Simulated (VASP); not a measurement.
WS2:

```
CELL_PARAMETERS angstrom
3.18000 0.00000 0.00000
-1.59000 2.75396 0.00000
0.00000 0.00000 12.50000
ATOMIC_POSITIONS crystal
W 0.33333 0.66667 0.25000
W 0.66667 0.33333 0.75000
S 0.33333 0.66667 0.62449
S 0.66667 0.33333 0.12449
S 0.33333 0.66667 0.87551
S 0.66667 0.33333 0.37551
```

Base run:

* Program: VASP 6.6.1
* Functional: PBE
* Potentials or basis: VASP PAW PBE potentials, release 64 (W_sv, S)
* Cutoff: 500 eV
* k mesh: 12 × 12 × 3
* Occupations: gaussian, width 0.01 eV
* Spin: no spin polarisation

Its results: band gap on the k mesh 1.06 eV (least direct gap 1.76 eV); pressure 1.6 GPa; largest force 0.003 eV/Å.

Q: The run is repeated on the same cell with these changes: functional from PBE to r2SCAN; cutoff from 500 eV to 440 eV; further incar settings from ALGO = Normal; EDIFF = 1e-06; NBANDS = 35 to ALGO = Normal; EDIFF = 1e-08; NBANDS = 35. What comes out?

A: Band gap on the k mesh 1.16 eV (least direct gap 1.88 eV); pressure -0.2 GPa; largest force 0.228 eV/Å.

Caveats: spin-orbit coupling is left out, which moves the levels of the heavy elements; this functional lacks dispersion, which binds layers or chains, so the pressure and a relaxed spacing across them are unreliable (at least some runs); the PAW data sets were made with another functional, which shifts forces and pressure a little (at least some runs).

A k mesh can miss the band edges.

Of two timed runs behind this (inputs of 6 atoms), the shorter needed 67 s of wall time and the longer 6.5 min, on one MPI rank of AMD EPYC 9R45 (Zen 5). Of these: PBE single point, 67 s. Launch command: `mpirun -np 1 vasp_std > vasp.out`. The hosts were shared with other jobs, which can slow a run.
